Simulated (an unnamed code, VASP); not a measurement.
# Na2ZrO2: VASP beside the unnamed code

```
CELL_PARAMETERS angstrom
2.56262 1.47953 3.79955
-2.56262 1.47953 3.79955
0.00000 -2.95906 3.79955
ATOMIC_POSITIONS crystal
Na 0.77938 0.77938 0.77938
Na 0.22062 0.22062 0.22062
Zr 0.50000 0.50000 0.50000
O 0.06380 0.06380 0.06380
O 0.93620 0.93620 0.93620
```

Alike in both runs: task single point; functional PBE; k mesh 6 × 6 × 6; occupations gaussian, width 0.1 eV; no spin polarisation.

```csv
,VASP,unnamed code
version,VASP 6.6.1,unnamed code
potentials or method,"VASP PAW PBE potentials, release 64 (Na_pv, Zr_sv, O)","scalar-relativistic, plane waves, PAW"
plane-wave cutoff (eV),520,420
valence electrons in the cell,38,42
```

The unnamed code gave:

```
gap on the k mesh at the Fermi level (eV)                     : none
pressure (GPa)                                                : 8.2
traceless stress, the component that is largest in VASP (GPa) : 13.15
rms of the force components (eV/Å)                            : 1.966
```

Problem. Which values does VASP return?

Solution. gap on the k mesh at the Fermi level (eV): none; pressure (GPa): 8.7; traceless stress, the component that is largest in VASP (GPa): 14.29; rms of the force components (eV/Å): 2.011.

Atom by atom the forces differ by 0.065 eV/Å (rms over components). A gap of «none» marks a metal or a gap that the smearing closes. With one functional, cell and mesh, what is left measures potentials, basis and numerics. VASP's potentials hold 38 valence electrons a cell and the unnamed code's 42, so a difference there can come from the potentials and not from the codes.

Time and hardware:

|  | VASP | unnamed code |
| --- | --- | --- |
| wall time | not given | 4.1 s |
| run on | 1 core | 1 thread |
| processor | Intel Xeon 6975P-C (Granite Rapids) | Arm Neoverse V1 |
| launch command | `mpirun -np 1 vasp_std > vasp.out` | `dft run input.yaml --threads 1 --pin off --max-ram 2560MiB --backend cpu --events-out ev --progress --plain --runs-dir out` |

Each time is that of a single run on a shared host, so it is rough. A time includes anything else that the run computed. The unnamed code was a development build.
